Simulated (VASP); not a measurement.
Here is a VASP 6.6.1 calculation.

The input INCAR:

```
PREC = Accurate
ENCUT = 520
EDIFF = 1E-6
ISMEAR = 0
SIGMA = 0.05
LREAL = False
LASPH = True
NELM = 80
ALGO = Normal
ISIF = 2
LWAVE = False
LCHARG = False
GGA = PE
IVDW = 12
NBANDS = 31
```

The input KPOINTS:

```
regular mesh
0
Gamma
  7 11 3
```

File POSCAR:

```
C
1.0
    0.0000000000      1.4231666446     -3.3613878322
   -2.4649969361      0.0000000000      0.0000000000
    2.8758297588     12.0410907117      1.9002263546
C
10
Direct
    0.1072995283      0.4401301021      0.7201115161
    0.7315152457      0.6645999498      0.0553713855
    0.8254613164      0.3584824879      0.2215564182
   -0.0805926130      1.0523650259      0.3877414508
    0.0133534577      0.7462475640      0.5539264834
    0.7624308249      0.2292825883      0.1108136471
   -0.1436231045      0.9231651263      0.2769986797
   -0.0496770338      0.6170476644      0.4431837123
    0.0442690368      1.3109302025      0.6093687450
    0.1382151075      1.0048127405      0.7755537776
```

Potentials or basis: VASP PAW PBE potentials, release 64 (C).

Launch:

```sh
$ cat potpaw_PBE.64/C/POTCAR > POTCAR
$ mpirun -np 1 vasp_std > vasp.out
```

Q: What does it give for the dispersion energy per atom?

A: -0.139 eV.

Q: Predict the largest force.

A: 2.323 eV/Å.

Forces on the atoms (eV/Å):
```
C    0.018  2.316  0.180
C    0.085  1.048 -0.433
C    0.009  0.705  0.178
C    0.001  0.079 -0.009
C    0.001  0.075  0.014
C   -0.018 -2.316 -0.180
C   -0.001 -0.075 -0.014
C   -0.001 -0.079  0.009
C   -0.009 -0.705 -0.178
C   -0.085 -1.048  0.433
```

Caveat: the cell differs from its parent crystal (the part above a cut slid along it); forces of over 1 eV/Å act on the atoms, so gaps and moduli don't describe the material at rest.

Run time: the PBE+D3(BJ) single point behind this (10 atoms in its input) took 4.2 min (wall time) on one MPI rank of Intel Xeon Platinum 8259CL (Skylake/Cascade Lake). The host was shared with other jobs, which can slow a run.
